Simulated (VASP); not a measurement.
Here is a VASP 6.6.1 calculation.

File INCAR:

```
SYSTEM = YHg
PREC     = Accurate       ! precision mode
ENCUT    = 500            ! plane-wave cutoff, eV
EDIFF    = 1E-8           ! SCF threshold, eV
ISMEAR   = -1             ! smearing method
SIGMA    = 0.15           ! smearing width, eV
LREAL    = .False.        ! projectors in reciprocal space
LASPH    = .True.         ! aspherical terms in the spheres
NELM     = 120            ! most SCF steps
ALGO     = Normal         ! electronic algorithm
ISIF     = 2              ! what is computed and relaxed
LWAVE    = .False.        ! write WAVECAR
LCHARG   = .False.        ! write CHGCAR
GGA      = PS             ! functional
IBRION   = 8              ! ionic algorithm
NSW      = 1              ! ionic steps
GGA_COMPAT= .False.
```

KPOINTS

```
regular mesh
0
Gamma
  12 12 12
  0 0 0
```

POSCAR

```
YHg
1.0
    3.6649330044      0.0000000000      0.0000000000
    0.0000000000      3.6649330044      0.0000000000
    0.0000000000      0.0000000000      3.6649330044
Y Hg
1 1
Direct
    0.5000000000      0.5000000000      0.5000000000
    0.0000000000      0.0000000000      0.0000000000
```

Potentials or basis: VASP PAW PBE potentials, release 64 (Y_sv, Hg).

Run with:

```sh
$ cat potpaw_PBE.64/Y_sv/POTCAR potpaw_PBE.64/Hg/POTCAR > POTCAR
$ mpirun -np 1 vasp_std > vasp.out
```

Task: Estimate the highest phonon frequency at Γ.

Result: 102 cm⁻¹.

Phonon frequencies in cm⁻¹ (negative: imaginary):
| q point | frequencies |
| --- | --- |
| (0.000, 0.000, 0.000) | 0 0 0 102 102 102 |

Timing: the PBEsol phonon run behind this needed 5.8 min on one MPI rank of Intel Xeon Platinum 8488C (Sapphire Rapids). The host was shared with other jobs, which can slow a run.
